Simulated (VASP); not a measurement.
CaSiAu, 3 atoms in the cell. The structure is hexagonal, space group P-6m2 (No. 187). The conventional cell has a = 4.366 Å, b = 4.366 Å, c = 3.433 Å, α = 90.00°, β = 90.00°, γ = 120.00°. Ca (site symmetry -6m2) has 6 Au at 3.05 Å and 6 Si at 3.05 Å and 2 Ca at 3.43 Å within 4.0 Å. Si (site symmetry -6m2) has 3 Au at 2.52 Å and 6 Ca at 3.05 Å within 3.3 Å. Au (site symmetry -6m2) has 3 Si at 2.52 Å and 6 Ca at 3.05 Å within 3.3 Å. 

* Program: VASP 6.6.1
* Task: single point
* Functional: PBEsol
* Dispersion: D3(BJ)
* Potentials or basis: VASP PAW PBE potentials, release 64 (Ca_sv, Si, Au)
* Cutoff: 500 eV
* k mesh: 7 × 7 × 7
* Occupations: fermi-dirac, width 0.1 eV
* Spin: no spin polarisation
* Dipole correction: no
* Further INCAR settings: ALGO = Normal; EDIFF = 1e-06; NBANDS = 20

Potentials or basis: VASP PAW PBE potentials, release 64 (Ca_sv, Si, Au).

Launch:

```console
$ cat potpaw_PBE.64/Ca_sv/POTCAR potpaw_PBE.64/Si/POTCAR potpaw_PBE.64/Au/POTCAR > POTCAR
$ mpirun -np 1 vasp_std > vasp.out
```

Hardware: 1 thread of Intel Xeon 8259CL (shared host).

Estimate the wall time of this run.

Wall time 50 s on 1 thread of Intel Xeon 8259CL (shared host), peak memory 0.21 GiB. Counts: scf iterations 12, k points 32.
